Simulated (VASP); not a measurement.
# Co (P-3m1) in VASP: single point with PBEsol

Aim: the single point of Co with PBEsol.

Program: VASP 6.6.1. These are calculated values, not measurements. Logs are shortened: lines on timing, memory, paths and dates and some standing lists are left out, and cuts for length are marked.

## Step 1: The cell of the first run

It takes space group P-3m1 (No. 164, trigonal). Conventional cell: a = 2.487 Å, b = 2.487 Å, c = 4.063 Å, α = 90.00°, β = 90.00°, γ = 120.00°. Co (site symmetry 3m) has 12 Co at 2.42 to 2.55 Å within 3.2 Å.

## Step 2: Single point, PBEsol, collinear spin, antiferromagnetic start

File INCAR:

```
SYSTEM = Co
  PREC = Accurate
  ENCUT = 600
  EDIFF = 1E-6
  ISMEAR = -1
  SIGMA = 0.1
  LREAL = .FALSE.
  LASPH = .TRUE.
  NELM = 200
  ALGO = Normal
  ISIF = 2
  LWAVE = .FALSE.
  LCHARG = .FALSE.
  ISPIN = 2
  MAGMOM = 2.5 -2.5
  LORBIT = 11
  LMAXMIX = 4
  GGA = PS
  NBANDS = 20
  GGA_COMPAT = .FALSE.
```

File KPOINTS:

```
Automatic mesh
0
G
  6 6 4
  0 0 0
```

File POSCAR:

```
Co
1.0
    2.4873650000      0.0000000000      0.0000000000
   -1.2436820000      2.1541210000      0.0000000000
    0.0000000000      0.0000000000      4.0632900000
Co
2
Direct
    0.6666666667      0.3333333333      0.2598610000
    0.3333333333      0.6666666667      0.7401390000
```

Potentials or basis: VASP PAW PBE potentials, release 64 (Co).

On the command line:

```
$ cat potpaw_PBE.64/Co/POTCAR > POTCAR
$ mpirun -np 1 vasp_std > vasp.out
```

OUTCAR:

```text
SYSTEM = Co
   PREC = Accurate
   ENCUT = 600
   EDIFF = 1E-6
   ISMEAR = -1
   LREAL = .FALSE.
   LASPH = .TRUE.
   NELM = 200
   ISIF = 2
   ISPIN = 2
   LORBIT = 11
   GGA = PS

 ion  position               nearest neighbor table
   1  0.667  0.333  0.260-   2 2.42   2 2.42   2 2.42   2 2.55   2 2.55   2 2.55
   2  0.333  0.667  0.740-   1 2.42   1 2.42   1 2.42   1 2.55   1 2.55   1 2.55

  LATTYP: Found a hexagonal cell.
 ALAT       =     2.4873650000
 C/A-ratio  =     1.6335720733

  Lattice vectors:

 A1 = (   2.4873650000,   0.0000000000,   0.0000000000)
 A2 = (  -1.2436820000,   2.1541210000,   0.0000000000)
 A3 = (   0.0000000000,   0.0000000000,   4.0632900000)

Analysis of symmetry for initial positions (statically):
=====================================================================
 Subroutine PRICEL returns:
 Original cell was already a primitive cell.

 Routine SETGRP: Setting up the symmetry group for a
 hexagonal supercell.

 Subroutine GETGRP returns: Found 12 space group operations
 (whereof 12 operations were pure point group operations)
 out of a pool of 24 trial point group operations.

The static configuration has the point symmetry D_3d.

Analysis of symmetry for dynamics (positions and initial velocities):
=====================================================================
 Subroutine PRICEL returns:
 Original cell was already a primitive cell.

 Routine SETGRP: Setting up the symmetry group for a
 hexagonal supercell.

 Subroutine GETGRP returns: Found 12 space group operations
 (whereof 12 operations were pure point group operations)
 out of a pool of 24 trial point group operations.

The dynamic configuration has the point symmetry D_3d.

Analysis of structural, dynamic, and magnetic symmetry:
=====================================================================
 Subroutine PRICEL returns:
 Original cell was already a primitive cell.

 Routine SETGRP: Setting up the symmetry group for a
 hexagonal supercell.

 Subroutine GETGRP returns: Found 12 space group operations
 (whereof 12 operations were pure point group operations)
 out of a pool of 24 trial point group operations.

The overall configuration has the point symmetry D_3d.

 Subroutine INISYM returns: Found 12 space group operations
 (whereof 12 operations are pure point group operations),
 and found     1 'primitive' translations

----------------------------------------------------------------------------------------

                                     Primitive cell

  volume of cell :      21.7715

  direct lattice vectors                    reciprocal lattice vectors
     2.487365000  0.000000000  0.000000000     0.402031869  0.232113145  0.000000000
    -1.243682000  2.154121000  0.000000000     0.000000000  0.464226476  0.000000000
     0.000000000  0.000000000  4.063290000     0.000000000  0.000000000  0.246105988

  length of vectors
     2.487365000  2.487364509  4.063290000     0.464226384  0.464226476  0.246105988

  position of ions in fractional coordinates (direct lattice)
     0.666666667  0.333333333  0.259861000
     0.333333333  0.666666667  0.740139000

  ion indices of the primitive-cell ions
   primitive index   ion index
                 1           1
                 2           2

----------------------------------------------------------------------------------------

 KPOINTS: Automatic mesh

Automatic generation of k-mesh.
 Grid dimensions read from file:
 generate k-points for:    6    6    4

 Generating k-lattice:

  Cartesian coordinates                     Fractional coordinates (reciprocal lattice)
     0.067005312  0.038685524  0.000000000     0.166666667  0.000000000  0.000000000
     0.000000000  0.077371079  0.000000000     0.000000000  0.166666667  0.000000000
     0.000000000  0.000000000  0.061526497     0.000000000  0.000000000  0.250000000

  Length of vectors
     0.077371064  0.077371079  0.061526497

  Shift w.r.t. Gamma in fractional coordinates (k-lattice)
     0.000000000  0.000000000  0.000000000

 Subroutine IBZKPT returns following result:
 ===========================================

 Found     24 irreducible k-points:

 Following reciprocal coordinates:
            Coordinates               Weight
  0.000000  0.000000  0.000000      1.000000
  0.166667 -0.000000  0.000000      6.000000
  0.333333 -0.000000  0.000000      6.000000
  0.500000  0.000000  0.000000      3.000000
  0.166667  0.166667  0.000000      6.000000
  0.333333  0.166667  0.000000     12.000000
[... 16 lines left out ...]
  0.333333  0.166667  0.500000     12.000000
  0.333333  0.333333  0.500000      2.000000
   k-points           NKPTS =     24   k-points in BZ     NKDIM =     24   number of bands    NBANDS=     20
   number of dos      NEDOS =    301   number of ions     NIONS =      2
   total plane-waves  NPLWV =  12800
   dimension x,y,z NGX =    20 NGY =   20 NGZ =   32
   dimension x,y,z NGXF=    40 NGYF=   40 NGZF=   64
   ions per type =               2
   NGX,Y,Z   is equivalent  to a cutoff of  13.37, 13.37, 13.09 a.u.
   NGXF,Y,Z  is equivalent  to a cutoff of  26.73, 26.73, 26.19 a.u.
 SYSTEM =  Co
   PREC   = accura    normal or accurate (medium, high low for compatibility)
   ISTART =      0    job   : 0-new  1-cont  2-samecut
   ICHARG =      2    charge: 1-file 2-atom 10-const
   ISPIN  =      2    spin polarized calculation?
   LNONCOLLINEAR =      F non collinear calculations
   LSORBIT =      F    spin-orbit coupling
   LASPH  =      T    aspherical Exc in radial PAW
   ENCUT  =  600.0 eV  44.10 Ry    6.64 a.u.   4.97  4.97  8.12*2*pi/ulx,y,z
   NELM   =    200;   NELMIN=  2; NELMDL= -5     # of ELM steps
   EDIFF  = 0.1E-05   stopping-criterion for ELM
   LREAL  =      F    real-space projection
   EDIFFG = 0.1E-04   stopping-criterion for IOM
   NSW    =      0    number of steps for IOM
   IBRION =     -1    ionic relax: 0-MD 1-quasi-New 2-CG
   NFREE  =      0    steps in history (QN), initial steepest desc. (CG)
   ISIF   =      2    stress and relaxation
   ISYM   =      2    0-nonsym 1-usesym 2-fastsym
   POTIM  = 0.5000    time-step for ionic-motion
   TEBEG  =    0.0;   TEEND  =   0.0 temperature during run
   PSTRESS=    0.0 pullay stress
   NELECT =      18.0000    total number of electrons
   NUPDOWN=      -1.0000    fix difference up-down
   EMIN   =  10.00;   EMAX   =-10.00  energy-range for DOS
   EFERMI =   0.00;   METHOD = LEGACY
   ISMEAR =    -1;   SIGMA  =   0.10  broadening in eV -4-tet -1-fermi 0-gaus
   EFERMI_NEDOS =   21; number of points for ismear=-14 and -15
   IALGO  =     38    algorithm
   IMIX   =      4    mixing-type and parameters
     AMIX     =   0.40;   BMIX     =  1.00
     AMIX_MAG =   1.60;   BMIX_MAG =  1.00
  volume/ion in A,a.u.               =      10.89        73.46
  Fermi-wavevector in a.u.,A,eV,Ry     =   1.536514  2.903590 32.121658  2.360875
  Thomas-Fermi vector in A             =   2.643152
   LORBIT       =     11    0 simple, 1 ext, 2 COOP (PROOUT), +10 PAW based schemes
   GGA     = PS    functional components
   LHFCALC =     F    Hartree Fock is set to
   AEXX    =    0.0000 exact exchange contribution
   IVDW    =     0    specifies the selected vdW correction
   LEPSILON=     F    determine dielectric tensor
   LRPA    =     F    only Hartree local field effects (RPA)
 spin polarized calculation
  energy-cutoff  :      600.00
  volume of cell :       21.77
 maximum number of plane-waves:       756
   NGX =  9   NGY =  9   NGZ = 17

 number of electron      17.9999998 magnetization      -0.0000000

 number of electron      17.9999998 magnetization       0.0000000

 Free energy of the ion-electron system (eV)
  ---------------------------------------------------
  ext. energy  EPLUGINS =         0.00000000
  ---------------------------------------------------
  free energy    TOTEN  =       -15.05092436 eV

  energy without entropy =      -14.88191748  energy(sigma->0) =      -14.96642092

 E-fermi :   9.9964     XC(G=0): -13.5691

 val. band max:        9.9962186066   @ k =   0.3333   0.3333   0.5000
 cond. band min:      10.0048031481   @ k =   0.3333   0.3333   0.0000
 fundamental gap:      0.0085845415
 Fermi energy:         9.9964423591

 spin component 1

 k-point     1 :       0.0000    0.0000    0.0000
  band No.  band energies     occupation
      1       1.0912      1.00000
      2       5.2863      1.00000
      3       7.8799      1.00000
      4       7.8799      1.00000
      5       8.1224      1.00000
      6       8.6603      1.00000
[... 12 lines left out ...]
     19      36.1469      0.00000
     20      36.1469      0.00000
[... 507 lines left out ...]
 k-point    24 :       0.3333    0.3333    0.5000
  band No.  band energies     occupation
      1       6.6015      1.00000
      2       6.6028      1.00000
      3       6.8931      1.00000
      4       6.9783      1.00000
      5       7.3361      1.00000
      6       8.0332      1.00000
[... 12 lines left out ...]
     19      33.1630      0.00000
     20      33.5837      0.00000
 Fermi energy:         9.9964423591

 spin component 2

 k-point     1 :       0.0000    0.0000    0.0000
  band No.  band energies     occupation
      1       1.0912      1.00000
      2       5.2863      1.00000
      3       7.8799      1.00000
      4       7.8799      1.00000
      5       8.1224      1.00000
      6       8.6603      1.00000
[... 12 lines left out ...]
     19      36.1469      0.00000
     20      36.1469      0.00000
[... 507 lines left out ...]
 k-point    24 :       0.3333    0.3333    0.5000
  band No.  band energies     occupation
      1       6.6015      1.00000
      2       6.6028      1.00000
      3       6.8931      1.00000
      4       6.9783      1.00000
      5       7.3361      1.00000
      6       8.0332      1.00000
[... 12 lines left out ...]
     19      33.1630      0.00000
     20      33.5837      0.00000

------------------------ aborting loop because EDIFF is reached ----------------------------------------

  FORCE on cell =-STRESS in cart. coord.  units (eV):
  Direction    XX          YY          ZZ          XY          YZ          ZX
  --------------------------------------------------------------------------------------
  -------------------------------------------------------------------------------------
  Total       -2.3148995     -2.3148989     -2.0631077     -0.0000005      0.0000000      0.0000000
  in kB     -170.3551621   -170.3551181   -151.8256130     -0.0000395      0.0000000      0.0000000
  external PRESSURE =    -164.1786311 kB  Pullay stress =       0.0000000 kB

 VOLUME and BASIS-vectors are now :
 -----------------------------------------------------------------------------
  energy-cutoff  :      600.00
  volume of cell :       21.77
      direct lattice vectors                 reciprocal lattice vectors
     2.487365000  0.000000000  0.000000000     0.402031869  0.232113145  0.000000000
    -1.243682000  2.154121000  0.000000000     0.000000000  0.464226476  0.000000000
     0.000000000  0.000000000  4.063290000     0.000000000  0.000000000  0.246105988

 POSITION                                       TOTAL-FORCE (eV/Angst)
 -----------------------------------------------------------------------------------
      1.24368      0.71804      1.05589         0.000000      0.000000     -0.574209
      0.00000      1.43608      3.00740        -0.000000     -0.000000      0.574209
 -----------------------------------------------------------------------------------
    total drift:                               -0.000000      0.000000      0.000000

  FREE ENERGIE OF THE ION-ELECTRON SYSTEM (eV)
  ---------------------------------------------------
  free  energy   TOTEN  =       -15.0509243637 eV

  energy  without entropy=      -14.8819174789  energy(sigma->0) =      -14.96642092

 total charge

# of ion       s       p       d       tot
------------------------------------------
    1        0.484   0.523   7.262   8.269
    2        0.484   0.523   7.262   8.269
--------------------------------------------------
tot          0.969   1.045  14.524  16.538

 magnetization (x)

# of ion       s       p       d       tot
------------------------------------------
    1        0.001   0.004   0.893   0.898
    2       -0.001  -0.004  -0.893  -0.898
--------------------------------------------------
tot          0.000   0.000   0.000   0.000
```

Run time: 26 s. Hardware: 1 thread of Intel Xeon 8481C, shared host; peak memory 0.15 GiB.

What came out:

* Free energy: -15.0509 eV
* Pressure: -16.4 GPa
* Largest force: 0.574 eV/Å
* Band gap on the k mesh: zero (filled and empty bands overlap)
* Net moment: 0.00 μB per cell
* Site moments: Co +0.90, -0.90 μB
* Valence electrons inside the program's atomic spheres: Co 8.27

Forces in eV/Å, atoms in the order of the input:
```
Co   0.000  0.000 -0.574
Co   0.000  0.000  0.574
```

Levels at points of the mesh, in eV from the Fermi level:
Spin up:
```csv
k point,band 6,band 7,band 8,band 9,band 10,band 11,band 12,band 13
"(0.00, 0.00, 0.00)",-1.34,-1.34,-1.05,-1.05,-0.19,0.24,0.24,6.61
"(0.50, 0.00, 0.00)",-1.76,-1.39,-0.21,0.38,0.84,1.83,3.81,9.61
"(0.00, 0.00, 0.50)",-1.91,-1.66,-1.66,-0.49,-0.49,0.14,0.14,14.30
"(0.50, 0.00, 0.50)",-0.56,-0.51,-0.14,-0.14,0.84,1.65,1.97,7.50
```
Spin down:
```
           k point  band 5  band 6  band 7  band 8  band 9  band 10  band 11  band 12  band 13  band 14
(0.00, 0.00, 0.00)   -1.87   -1.34   -1.34   -1.05   -1.05    -0.19     0.24     0.24     6.61    21.96
(0.50, 0.00, 0.00)   -2.05   -1.76   -1.39   -0.21    0.38     0.84     1.83     3.81     9.61    10.58
(0.00, 0.00, 0.50)   -2.21   -1.91   -1.66   -1.66   -0.49    -0.49     0.14     0.14    14.30    15.50
(0.50, 0.00, 0.50)   -1.46   -0.56   -0.51   -0.14   -0.14     0.84     1.65     1.97     7.50     7.83
```

Caveat: the k points lie up to 0.49 Å⁻¹ apart, too coarse for converged energies and pressures of a metal; the antiferromagnetic order is the one typed at the start, and another may lie lower; the PAW data sets were made with another functional, which shifts forces and pressure a little.
